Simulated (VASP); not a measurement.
Set up this calculation in VASP 6.6.1, as the native input.

- Task: relaxation of cell and atoms
- Functional: PBE
- Potentials or basis: VASP PAW PBE potentials, release 64 (Sn_d, Ge_d)
- Cutoff: 600 eV
- k mesh: 12 × 12 × 12
- Occupations: gaussian, width 0.1 eV
- Spin: no spin polarisation
- Dipole correction: no
- Further INCAR settings: ALGO = Normal; EDIFF = 1e-06; IBRION = 2; EDIFFG = -0.01; NSW = 100; ISIF = 3

The structure of SnGe2 lies in POSCAR:

```
SnGe2
1.0
    4.1350578784      0.0000000000      0.0000000000
    0.0000000000      4.1350578784      0.0000000000
    0.0000000000      0.0000000000      4.3109047332
Sn Ge
1 2
Direct
    0.5000000000      0.5000000000      0.0000000000
    0.0000000000      0.5000000000      0.5000000000
    0.5000000000      0.0000000000      0.5000000000
```

The cell was generated, and may not be a known phase.

These files were run (other wordings do the same):

INCAR

```
PREC = Accurate ; ENCUT = 600
EDIFF = 1E-6 ; ISMEAR = 0
SIGMA = 0.1 ; LREAL = F
LASPH = T ; NELM = 60
ALGO = Normal ; ISIF = 3
LWAVE = F ; LCHARG = F
GGA = PE ; IBRION = 2
NSW = 100 ; EDIFFG = -0.01
```

KPOINTS

```
Automatic mesh
0
Gamma
  12 12 12
```

Potentials or basis: VASP PAW PBE potentials, release 64 (Sn_d, Ge_d).

Launch:

```sh
$ cat potpaw_PBE.64/Sn_d/POTCAR potpaw_PBE.64/Ge_d/POTCAR > POTCAR
$ mpirun -np 1 vasp_std > vasp.out
```

It gave:

The relaxed volume is 24.25 Å³/atom and the relaxed cell is a = 3.846 Å, b = 3.846 Å, c = 4.917 Å, α = 90.00°, β = 90.00°, γ = 90.00°. The space group after relaxing (to 0.1 Å) is P4/mmm (No. 123), the energy gained by relaxing is 30.7 meV/atom and the ionic steps are 20. The pressure after relaxing is 0.0 GPa and the band gap on the k mesh is zero (bands 21 and 22 overlap by 4.77 eV).

Caveat: spin-orbit coupling is left out, which moves the levels of the heavy elements.

Wall time 48 min on 1 thread of Intel(R) Xeon(R) Platinum 8488C (Sapphire Rapids), on a shared host, peak memory 0.55 GiB.
